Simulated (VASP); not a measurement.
# Al (a cell with a defect) in VASP: further runs, part 2 of 2

VASP 6.6.1. The steps go on from the part before.

## (3) Single point, PBE

INCAR reads:

```
PREC = Accurate ; ENCUT = 520
EDIFF = 1E-6 ; ISMEAR = 0
SIGMA = 0.05 ; LREAL = Auto
LASPH = T ; NELM = 60
ALGO = Normal ; ISIF = 2
LWAVE = F ; LCHARG = F
GGA = PE ; NBANDS = 72
```

KPOINTS reads:

```
Automatic mesh
0
Gamma
  2 2 2
```

POSCAR reads:

```
Al
1.0
    8.1000000000      0.0000000000      0.0000000000
    0.0000000000      8.1000000000      0.0000000000
    0.0000000000      0.0000000000      8.1000000000
Al
33
Direct
    0.4999448570      0.0150758990     -0.0000543944
    0.7521180962      0.2502853446      0.0002551534
    0.7464622470     -0.0033506028      0.2535317907
   -0.0003093819      0.0024268544      0.0002485573
    0.2475586346      0.2502780418      0.0002483345
    0.4999220064      0.4853827206     -0.0000494194
    0.7645941268      0.7500772078     -0.0000490590
    0.2529629179     -0.0029691809      0.2531304490
    0.4999232588      0.2499320509      0.2353600634
    0.7460912207      0.5039055375      0.2539015827
    0.4995525672      0.0582918166      0.5003538599
    0.7645945362      0.2499328550      0.5000753354
    0.7467701722     -0.0030607858      0.7469352598
   -0.0003165604      0.4978719609      0.0002547033
    0.2349006263      0.7500542313     -0.0000542979
   -0.0003160408      0.2502844949      0.2478610576
    0.2532962024      0.5034861385      0.2534829658
    0.4995456402      0.7504070804      0.1906518292
    0.0000903812      0.0150779914      0.5000546798
    0.2348996959      0.2499270202      0.5000541629
    0.4995449790      0.4405638328      0.5003607125
    0.8095227149      0.7504080627      0.5003611596
    0.2526884816     -0.0026941994      0.7473024749
    0.4999441679      0.2499266901      0.7650541591
    0.7464128382      0.5035845439      0.7465969342
    0.0000846373      0.7500748929      0.2353591996
    0.0000842329      0.4853814074      0.5000743479
    0.1917926806      0.7504000151      0.5003536172
   -0.0003095187      0.2502785243      0.7524145779
    0.2530087171      0.5031805821      0.7469808431
    0.4995522088      0.7504007733      0.8083782771
    0.0000905662      0.7500553661      0.7650553897
    0.5009342202      0.7491857822      0.4993075934
```

Potentials or basis: VASP PAW PBE potentials, release 64 (Al).

Started as:

```console
cat potpaw_PBE.64/Al/POTCAR > POTCAR
mpirun -np 1 vasp_std > vasp.out
```

Run time: 11 min. Hardware: 1 thread of AMD EPYC, shared host; peak memory 0.52 GiB.

It converged, with:

```yaml
Free_energy: -121.5944 eV
Pressure: 4.7 GPa
Largest_force: 0.013 eV/Å
Band_gap_on_the_k_mesh: zero (an odd number of electrons rules out a gap without spin polarisation)
```

Forces on the atoms (eV/Å):
```
Al   0.000  0.007  0.001
Al   0.005  0.000  0.000
Al   0.006  0.007 -0.006
Al   0.001  0.006  0.000
Al  -0.006  0.000  0.000
Al   0.000 -0.007  0.000
Al   0.007  0.000  0.000
Al  -0.006  0.006 -0.006
Al   0.000  0.001 -0.007
Al   0.007 -0.007 -0.008
Al  -0.002  0.005  0.000
Al   0.007  0.001  0.000
Al   0.006  0.007  0.007
Al   0.000 -0.005  0.000
Al  -0.006  0.000  0.001
Al   0.000  0.000 -0.005
Al  -0.007 -0.006 -0.006
Al  -0.001  0.000 -0.003
Al  -0.001  0.006  0.000
Al  -0.006  0.001  0.000
Al  -0.001 -0.004  0.001
Al   0.003  0.001  0.001
Al  -0.003  0.003  0.003
Al   0.000  0.001  0.007
Al   0.007 -0.007  0.007
Al  -0.001  0.000 -0.007
Al  -0.001 -0.007  0.000
Al  -0.005  0.001  0.001
Al   0.000  0.000  0.006
Al  -0.006 -0.007  0.006
Al   0.000  0.001  0.006
Al  -0.001  0.000  0.007
Al   0.004 -0.005 -0.004
```

Levels at points of the mesh, in eV from the Fermi level:
```
           k point  band 46  band 47  band 48  band 49  band 50  band 51  band 52  band 53
(0.00, 0.00, 0.00)    -0.09    -0.09     0.36     0.61     0.61     0.61     0.90     0.90
(0.50, 0.00, 0.00)    -0.31    -0.28    -0.26    -0.26    -0.14     0.10     0.32     0.70
(0.00, 0.50, 0.00)    -0.31    -0.28    -0.26    -0.26    -0.14     0.10     0.32     0.70
(0.00, 0.00, 0.50)    -0.31    -0.28    -0.26    -0.26    -0.14     0.10     0.32     0.70
(0.50, 0.50, 0.00)    -0.38    -0.38    -0.25     0.62     0.62     0.87     1.00     1.09
(0.00, 0.50, 0.50)    -0.38    -0.38    -0.25     0.62     0.62     0.87     1.00     1.09
(0.50, 0.00, 0.50)    -0.38    -0.38    -0.25     0.62     0.62     0.87     1.00     1.09
(0.50, 0.50, 0.50)    -0.65    -0.60    -0.60    -0.60    -0.45    -0.45    -0.45    -0.36
```

Caveat: the k points lie up to 0.39 Å⁻¹ apart, too coarse for converged energies and pressures of a metal.

## (4) Single point, PBE

INCAR reads:

```
  PREC = Accurate
  ENCUT = 520
  EDIFF = 1E-6
  ISMEAR = 0
  SIGMA = 0.05
  LREAL = Auto
  LASPH = True
  NELM = 80
  ALGO = Normal
  ISIF = 2
  LWAVE = False
  LCHARG = False
  GGA = PE
  NBANDS = 72
```

KPOINTS is that of step 3.

POSCAR reads:

```
Al
1.0
    8.1000000000      0.0000000000      0.0000000000
    0.0000000000      8.1000000000      0.0000000000
    0.0000000000      0.0000000000      8.1000000000
Al
33
Direct
    0.4971979012     -0.0025574074     -0.0025588889
    0.7500320988      0.2503079012      0.0027718519
    0.7500320988      0.0027728395      0.2503090123
    0.0028533333     -0.0026455556     -0.0026470370
    0.2499737037      0.2501575309      0.0153192593
    0.4970569136      0.5031502469     -0.0026981481
    0.7499366667      0.7502143210      0.0153201235
    0.2499737037      0.0153182716      0.2501537037
    0.5025139506      0.2503074074      0.2503083951
    0.7500324691      0.4977337037      0.2503080247
    0.4970522222     -0.0027013580      0.5031530864
    0.7500324691      0.2503069136      0.4977333333
    0.7499366667      0.0153195062      0.7502122222
    0.0029956790      0.5032393827     -0.0027879012
    0.2500691358      0.7503597531      0.0588809877
   -0.0025167901      0.2503076543      0.2503087654
    0.2499734568      0.4852502469      0.2501512346
    0.5150508642      0.7502150617      0.2501522222
    0.0030003704     -0.0027912346      0.5032423457
    0.2499734568      0.2501551852      0.4852502469
    0.4969154321      0.5032928395      0.5032911111
    0.7499369136      0.7502155556      0.4852485185
    0.2500691358      0.0588930864      0.7503625926
    0.5150511111      0.2501561728      0.7502129630
    0.7499369136      0.4852483951      0.7502134568
   -0.0150102469      0.7502145679      0.2501523457
    0.0031385185      0.5033837037      0.5033819753
    0.2500691358      0.7503612346      0.4409543210
   -0.0150106173      0.2501561728      0.7502125926
    0.2500691358      0.4409654321      0.7503640741
    0.5587620988      0.7503597531      0.7503625926
   -0.0591854321      0.7503598765      0.7503628395
    0.2497088889      0.7497917284      0.7497759259
```

Potentials or basis: VASP PAW PBE potentials, release 64 (Al).

Started as:

```console
cat potpaw_PBE.64/Al/POTCAR > POTCAR
mpirun -np 1 vasp_std > vasp.out
```

OUTCAR:

```text
PREC = Accurate
   ENCUT = 520
   EDIFF = 1E-6
   ISMEAR = 0
   LREAL = Auto
   LASPH = True
   NELM = 80
   ISIF = 2
   GGA = PE

 ion  position               nearest neighbor table
   1  0.497  0.997  0.997-   8 2.87  18 2.87   5 2.87  24 2.87   7 2.87  13 2.87  31 2.87  23 2.87
                            15 2.87   2 2.90   3 2.90   9 2.90
   2  0.750  0.250  0.003-  25 2.79  29 2.79  24 2.79  13 2.79  10 2.83  16 2.84   9 2.84   3 2.84
                             1 2.90   4 2.90   6 2.90  14 2.90
   3  0.750  0.003  0.250-  22 2.79  26 2.79  18 2.79   7 2.79  12 2.83  16 2.84   9 2.84   2 2.84
                             1 2.90   4 2.90  11 2.90  19 2.90
   4  0.003  0.997  0.997-   8 2.87   5 2.87  26 2.87  29 2.87   7 2.87  13 2.87  32 2.87  23 2.87
                            15 2.87   2 2.90   3 2.90  16 2.90
   5  0.250  0.250  0.015-  30 2.64  23 2.65   8 2.69  17 2.69  16 2.79   9 2.79   4 2.87   1 2.87
                            14 2.87   6 2.87  29 3.04  24 3.04
   6  0.497  0.503  0.997-  18 2.87  17 2.87   7 2.87  25 2.87   5 2.87  24 2.87  30 2.87  31 2.87
                            15 2.87   2 2.90   9 2.90  10 2.90
   7  0.750  0.750  0.015-  32 2.65  31 2.65  18 2.69  26 2.69  10 2.79   3 2.79   6 2.87   1 2.87
                            14 2.87   4 2.87  25 3.04  13 3.04
   8  0.250  0.015  0.250-  28 2.64  15 2.65   5 2.69  20 2.69  16 2.79   9 2.79   4 2.87   1 2.87
                            19 2.87  11 2.87  26 3.04  18 3.04
   9  0.503  0.250  0.250-  20 2.79  17 2.79   5 2.79   8 2.79  12 2.83  10 2.83   3 2.84   2 2.84
[... 32 lines left out ...]
                            27 2.87  14 2.87  22 3.04   7 3.04
  26  0.985  0.750  0.250-  28 2.65  15 2.65   7 2.69  22 2.69  10 2.79   3 2.79  14 2.87   4 2.87
                            27 2.87  19 2.87  17 3.04   8 3.04
  27  0.003  0.503  0.503-  25 2.87  22 2.87  29 2.87  26 2.87  20 2.87  17 2.87  28 2.87  30 2.87
                            32 2.87  16 2.90  10 2.90  12 2.90
  28  0.250  0.750  0.441-  33 2.50   8 2.64  18 2.64  26 2.65  17 2.65  11 2.87  19 2.87  21 2.87
                            27 2.87  15 3.09
  29  0.985  0.250  0.750-  30 2.65  23 2.65  13 2.69  25 2.69  12 2.79   2 2.79  19 2.87   4 2.87
                            27 2.87  14 2.87  20 3.04   5 3.04
  30  0.250  0.441  0.750-  33 2.50   5 2.64  24 2.64  29 2.65  20 2.65   6 2.87  14 2.87  21 2.87
                            27 2.87  23 3.09
  31  0.559  0.750  0.750-  33 2.50   7 2.65  13 2.65  25 2.65  22 2.65   1 2.87   6 2.87  11 2.87
                            21 2.87  32 3.09
  32  0.941  0.750  0.750-  33 2.50   7 2.65  13 2.65  25 2.65  22 2.65   4 2.87  14 2.87  19 2.87
                            27 2.87  31 3.09
[... 220 lines left out ...]
 number of electron      99.0000000 magnetization

 Free energy of the ion-electron system (eV)
  ---------------------------------------------------
  ext. energy  EPLUGINS =         0.00000000
  ---------------------------------------------------
  free energy    TOTEN  =      -121.59436867 eV

  energy without entropy =     -121.58415318  energy(sigma->0) =     -121.58926092

 E-fermi :   7.8713     XC(G=0): -10.2719

 val. band max:        7.8564747202   @ k =   0.5000   0.5000   0.5000
 cond. band min:       7.9612963247   @ k =   0.0000   0.0000   0.5000
 fundamental gap:      0.1048216045
 Fermi energy:         7.8712812019

 k-point     1 :       0.0000    0.0000    0.0000
  band No.  band energies     occupation
      1      -3.0818      2.00000
      2      -1.0981      2.00000
      3      -1.0980      2.00000
      4      -0.7623      2.00000
      5      -0.6941      2.00000
      6      -0.6941      2.00000
[... 501 lines left out ...]
     60      11.1628      0.00000
     61      11.1628      0.00000
 [bands above 61 left out]

------------------------ aborting loop because EDIFF is reached ----------------------------------------

  FORCE on cell =-STRESS in cart. coord.  units (eV):
  Direction    XX          YY          ZZ          XY          YZ          ZX
  --------------------------------------------------------------------------------------
  -------------------------------------------------------------------------------------
  Total       15.5050159     15.5062708     15.5063841      0.0011317      0.0084385      0.0011241
  in kB       46.7442011     46.7479844     46.7483258      0.0034117      0.0254402      0.0033889
  external PRESSURE =      46.7468371 kB  Pullay stress =       0.0000000 kB

 VOLUME and BASIS-vectors are now :
 -----------------------------------------------------------------------------
  energy-cutoff  :      520.00
  volume of cell :      531.44
      direct lattice vectors                 reciprocal lattice vectors
     8.100000000  0.000000000  0.000000000     0.123456790  0.000000000  0.000000000
     0.000000000  8.100000000  0.000000000     0.000000000  0.123456790  0.000000000
     0.000000000  0.000000000  8.100000000     0.000000000  0.000000000  0.123456790

 POSITION                                       TOTAL-FORCE (eV/Angst)
 -----------------------------------------------------------------------------------
      4.02730      8.07929      8.07927        -0.006663     -0.007839     -0.007843
      6.07526      2.02749      0.02245        -0.000261     -0.000565     -0.010069
      6.07526      0.02246      2.02750        -0.000260     -0.010076     -0.000591
      0.02311      8.07857      8.07856         0.006058     -0.007616     -0.007619
      2.02479      2.02628      0.12409         0.000099     -0.000125     -0.007362
      4.02616      4.07552      8.07815        -0.005184      0.005087     -0.005818
[... 25 lines left out ...]
      7.62060      6.07791      6.07794         0.000875      0.000762      0.000718
      2.02264      6.07331      6.07318        -0.002045      0.000223      0.000404
 -----------------------------------------------------------------------------------
    total drift:                               -0.000504     -0.001831     -0.001445

  FREE ENERGIE OF THE ION-ELECTRON SYSTEM (eV)
  ---------------------------------------------------
  free  energy   TOTEN  =      -121.5943686659 eV

  energy  without entropy=     -121.5841531782  energy(sigma->0) =     -121.58926092
```

OSZICAR:

```text
N       E                     dE             d eps       ncg     rms          rms(c)
DAV:   1     0.139157331740E+03    0.13916E+03   -0.34600E+04  1152   0.110E+03
DAV:   2    -0.108437466708E+03   -0.24759E+03   -0.23200E+03  1360   0.146E+02
DAV:   3    -0.122402187235E+03   -0.13965E+02   -0.13492E+02  1440   0.278E+01
DAV:   4    -0.122671253039E+03   -0.26907E+00   -0.26715E+00  1368   0.409E+00
DAV:   5    -0.122674799793E+03   -0.35468E-02   -0.35429E-02  1392   0.549E-01    0.806E+00
DAV:   6    -0.121931537607E+03    0.74326E+00   -0.69028E-01  1288   0.200E+00    0.472E+00
DAV:   7    -0.121622847679E+03    0.30869E+00   -0.40492E-01  1312   0.151E+00    0.979E-01
DAV:   8    -0.121598660872E+03    0.24187E-01   -0.30270E-02  1304   0.496E-01    0.493E-01
DAV:   9    -0.121594988483E+03    0.36724E-02   -0.54037E-03  1336   0.174E-01    0.332E-01
DAV:  10    -0.121594410015E+03    0.57847E-03   -0.66476E-04  1360   0.668E-02    0.970E-02
DAV:  11    -0.121594371354E+03    0.38660E-04   -0.70482E-05  1328   0.213E-02    0.263E-02
DAV:  12    -0.121594368857E+03    0.24969E-05   -0.88355E-06  1352   0.746E-03    0.152E-02
DAV:  13    -0.121594368666E+03    0.19158E-06   -0.76456E-07   792   0.252E-03
   1 F= -.12159437E+03 E0= -.12158926E+03  d E =-.102155E-01
```

stdout:

```text
POSCAR found type information on POSCAR Al
 POSCAR found :  1 types and      33 ions
 scaLAPACK will be used
 LDA part: xc-table for (Slater+PW92), standard interpolation
 POSCAR, INCAR and KPOINTS ok, starting setup
 FFT: planning ... GRIDC
 FFT: planning ... GRID_SOFT
 FFT: planning ... GRID
 WAVECAR not read
 entering main loop
```

It took 10 min on 1 thread of AMD EPYC, shared host; peak memory 0.52 GiB.

What came out:

* Free energy: -121.5944 eV
* Pressure: 4.7 GPa
* Largest force: 0.013 eV/Å
* Band gap on the k mesh: zero (an odd number of electrons rules out a gap without spin polarisation)

Forces in eV/Å, atoms in the order of the input:
```
Al  -0.007 -0.008 -0.008
Al   0.000 -0.001 -0.010
Al   0.000 -0.010 -0.001
Al   0.006 -0.008 -0.008
Al   0.000  0.000 -0.007
Al  -0.005  0.005 -0.006
Al   0.000  0.001 -0.007
Al   0.000 -0.007  0.000
Al  -0.011  0.000  0.000
Al   0.000  0.011 -0.001
Al  -0.005 -0.006  0.005
Al   0.000 -0.001  0.011
Al   0.000 -0.007  0.001
Al   0.006  0.006 -0.004
Al   0.000  0.003  0.001
Al   0.011  0.000  0.000
Al   0.000  0.007  0.001
Al  -0.007  0.000 -0.001
Al   0.006 -0.004  0.006
Al   0.000  0.000  0.007
Al  -0.004  0.004  0.004
Al   0.000  0.000  0.006
Al   0.000  0.001  0.003
Al  -0.007 -0.001  0.000
Al   0.000  0.006  0.000
Al   0.008  0.000 -0.001
Al   0.003  0.005  0.005
Al   0.000  0.002 -0.001
Al   0.008 -0.001  0.000
Al   0.000 -0.001  0.002
Al   0.002  0.001  0.001
Al   0.001  0.001  0.001
Al  -0.002  0.000  0.000
```

Caveat: the k points lie up to 0.39 Å⁻¹ apart, too coarse for converged energies and pressures of a metal.

The gap in the log of VASP goes by the Fermi energy; the results here count the filled bands.